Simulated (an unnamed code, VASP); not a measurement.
**Two plane-wave programs on ScSb2N3**

```xyz
6
Lattice="4.7746 0.0000 0.0000 0.0000 4.7746 0.0000 0.0000 0.0000 4.3466" Properties=species:S:1:pos:R:3 pbc="T T T"
Sc    0.0000    0.0000    0.6971
Sb    2.3873    0.0000    2.8706
Sb    0.0000    2.3873    2.8706
N     2.3873    0.0000    0.6974
N     0.0000    2.3873    0.6974
N     0.0000    0.0000    2.8702
```

Alike in both runs: functional PBE; k mesh 4 × 4 × 4; occupations gaussian, width 0.1 eV; no spin polarisation.

The unnamed code relaxed the structure, and its values are those at the end. VASP's run is a single point on that final structure, the one shown.

```csv
,VASP,unnamed code
version,VASP 6.6.1,unnamed code
potentials or method,"VASP PAW PBE potentials, release 64 (Sc_sv, Sb, N)","scalar-relativistic, plane waves, PAW"
plane-wave cutoff (eV),520,420
valence electrons in the cell,36,56
```

|  | VASP | unnamed code | unnamed code less VASP |
| --- | --- | --- | --- |
| gap on the k mesh at the Fermi level (eV) | none | none | - |
| pressure (GPa) | 0.0 | 0.0 | 0.00 |

A gap of «none» marks a metal or a gap that the smearing closes. With one functional, cell and mesh, what is left measures potentials, basis and numerics. VASP's potentials hold 36 valence electrons a cell and the unnamed code's 56, so a difference there can come from the potentials and not from the codes.

The k mesh is coarse, so the values compare programs but aren't converged. Spin-orbit coupling is off throughout.

Run times:

- unnamed code: 223 s of wall time on 1 thread of an Arm Neoverse V1, started by `dft run input.yaml --threads 1 --pin off --max-ram 2560MiB --backend cpu --events-out ev --progress --plain --runs-dir out`.

Each time is that of a single run on a host shared with other jobs, which can slow it. The unnamed code's time covers its whole relaxation, of 24 steps. The unnamed code was a development build.
